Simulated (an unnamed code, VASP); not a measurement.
**One calculation of Co, two programs**

```
CELL_PARAMETERS angstrom
2.49336 0.00000 0.00000
-1.24668 2.15931 0.00000
0.00000 0.00000 4.03210
ATOMIC_POSITIONS crystal
Co 0.33333 0.66667 0.25000
Co 0.66667 0.33333 0.75000
```

Alike in both runs: functional PBE; k mesh 27 × 27 × 14; occupations gaussian, width 0.1 eV; collinear spin.

The unnamed code relaxed the structure, and its values are those at the end. VASP's run is a single point on that final structure, the one shown.

|  | VASP | unnamed code |
| --- | --- | --- |
| version | VASP 6.6.1 | unnamed code |
| potentials or method | VASP PAW PBE potentials, release 64 (Co) | scalar-relativistic, plane waves, PAW |
| plane-wave cutoff (eV) | 520 | 420 |
| valence electrons in the cell | 18 | 34 |

The unnamed code gave:

```
gap on the k mesh at the Fermi level (eV)                     : none
pressure (GPa)                                                : 0.0
net moment per atom (μB)                                      : 1.61
size of the moment on the site where the two differ most (μB) : 1.68
```

Estimate VASP's values.

gap on the k mesh at the Fermi level (eV): none; pressure (GPa): -0.7; net moment per atom (μB): 1.60; size of the moment on the site where the two differ most (μB): 1.62.

Site moments also hang on the region over which each program counts them. A gap of «none» marks a metal or a gap that the smearing closes. VASP's potentials hold 18 valence electrons a cell and the unnamed code's 34, so a difference there can come from the potentials and not from the codes.
